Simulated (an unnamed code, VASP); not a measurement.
**Two plane-wave programs on BaZrO3**

File INCAR:

```
SYSTEM = BaZrO3
  ALGO = Normal
  EDIFF = 1E-6
  ENCUT = 520
  GGA = PE
  ISIF = 2
  ISMEAR = -1
  LASPH = .True.
  LCHARG = .True.
  LELF = .True.
  LREAL = .False.
  LVHAR = .True.
  LWAVE = .False.
  NBANDS = 28
  NELM = 80
  PREC = Accurate
  SIGMA = 0.02
```

Contents of KPOINTS:

```
k-points
0
Gamma
  6 6 6
  0 0 0
```

POSCAR

```
BaZrO3
1.0
    4.1212478159      0.0000000000      0.0000000000
    0.0000000000      4.1212478159      0.0000000000
    0.0000000000      0.0000000000      4.1212478159
Ba Zr O
1 1 3
Direct
    0.0000000000      0.0000000000      0.0000000000
    0.5000000000      0.5000000000      0.5000000000
    0.5000000000      0.5000000000      0.0000000000
    0.5000000000      0.0000000000      0.5000000000
    0.0000000000      0.5000000000      0.5000000000
```

Input for the unnamed code:

```yaml
crystal:
  lattice:
    - [4.1212478159, 0.0, 0.0]
    - [0.0, 4.1212478159, 0.0]
    - [0.0, 0.0, 4.1212478159]
  atoms:
    - { symbol: Ba, position: [0.0, 0.0, 0.0] }
    - { symbol: Zr, position: [0.5, 0.5, 0.5] }
    - { symbol: O, position: [0.5, 0.5, 0.0] }
    - { symbol: O, position: [0.5, 0.0, 0.5] }
    - { symbol: O, position: [0.0, 0.5, 0.5] }
kpoints:
  mp_grid: { grid: [6, 6, 6] }
  band_path:
    path: [[0.0, 0.0, 0.0], [0.0, 0.5, 0.0], [0.5, 0.5, 0.0], [0.5, 0.5, 0.5]]
    npoints: 1
hamiltonian:
  xc: pbe
scf:
  occupations: { method: fermi_dirac, width: 0.02 }
  n_extra_bands: 5
output:
  forces: true
  stress: true
  eigenvalues: true
```

Change from the starting cell: hydrostatic strain -2.0%.

Alike in both runs: task single point; functional PBE; k mesh 6 × 6 × 6; occupations fermi-dirac, width 0.02 eV; no spin polarisation.

|  | VASP | unnamed code |
| --- | --- | --- |
| version | VASP 6.6.1 | unnamed code |
| potentials or method | VASP PAW PBE potentials, release 64 (Ba_sv, Zr_sv, O) | plane waves, PAW |
| plane-wave cutoff (eV) | 520 | 420 |
| valence electrons in the cell | 40 | 40 |

The unnamed code gave:

```
gap on the k mesh at the Fermi level (eV) : 3.35
pressure (GPa)                            : 13.5
```

Which values does VASP return?

gap on the k mesh at the Fermi level (eV): 3.30; pressure (GPa): 14.8.

With one functional, cell and mesh, what is left measures potentials, basis and numerics.

Neither program's run includes spin-orbit coupling.

Cost of the runs:

- unnamed code: 1.2 s of wall time on 2 threads of an AMD EPYC 7R13 (Zen 3), started by `dft run input.yaml --threads 2 --pin off --max-ram 20275MiB --backend cpu --events-out ev --progress --plain --runs-dir out`.

Each time is that of a single run on a shared host, so it is rough. A time includes anything else that the run computed. The unnamed code was a development build. These times show the scale of the cost.
